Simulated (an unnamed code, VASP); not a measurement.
## One calculation of ZnAuC4N4, two programs

```
CELL_PARAMETERS angstrom
6.01224 0.00000 0.00000
0.00000 6.01224 0.00000
0.00000 0.00000 6.01224
ATOMIC_POSITIONS crystal
Zn 0.50000 0.50000 0.50000
C 0.20007 0.20007 0.20007
C 0.20007 0.79993 0.79993
C 0.79993 0.20007 0.79993
C 0.79993 0.79993 0.20007
Au 0.00000 0.00000 0.00000
N 0.31212 0.31212 0.31212
N 0.31212 0.68788 0.68788
N 0.68788 0.31212 0.68788
N 0.68788 0.68788 0.31212
```

Alike in both runs: functional PBE; k mesh 4 × 4 × 4; occupations gaussian, width 0.1 eV; no spin polarisation.

The unnamed code relaxed the structure, and its values are those at the end. VASP's run is a single point on that final structure, the one shown.

|  | VASP | unnamed code |
| --- | --- | --- |
| version | VASP 6.6.1 | unnamed code |
| potentials or method | VASP PAW PBE potentials, release 64 (Zn, C, Au, N) | scalar-relativistic, plane waves, PAW |
| plane-wave cutoff (eV) | 520 | 420 |
| valence electrons in the cell | 59 | 67 |

VASP gave:

```
gap on the k mesh at the Fermi level (eV) : none
pressure (GPa)                            : 0.7
rms of the force components (eV/Å)        : 0.183
```

Question: Estimate the unnamed code's values.

Answer: gap on the k mesh at the Fermi level (eV): none; pressure (GPa): 0.3; rms of the force components (eV/Å): 0.014.

A gap of «none» marks a metal or a gap that the smearing closes. One of these differences is far larger than is usual between the two programs; its cause wasn't traced. VASP's potentials hold 59 valence electrons a cell and the unnamed code's 67, so a difference there can come from the potentials and not from the codes.

Neither program's run includes spin-orbit coupling. Noted on VASP's run: the standard files for N, O and F lose accuracy on very short bonds.

Run times:

- unnamed code: 104 s of wall time on 1 thread of an Arm Neoverse N1, started by `dft run input.yaml --threads 1 --pin off --max-ram 2560MiB --backend cpu --events-out ev --progress --plain --runs-dir out`.

Each run was timed once on a host shared with other jobs, which can slow it. The unnamed code's time covers its whole relaxation, of 5 steps. The unnamed code was a development build. These times show the scale of the cost.
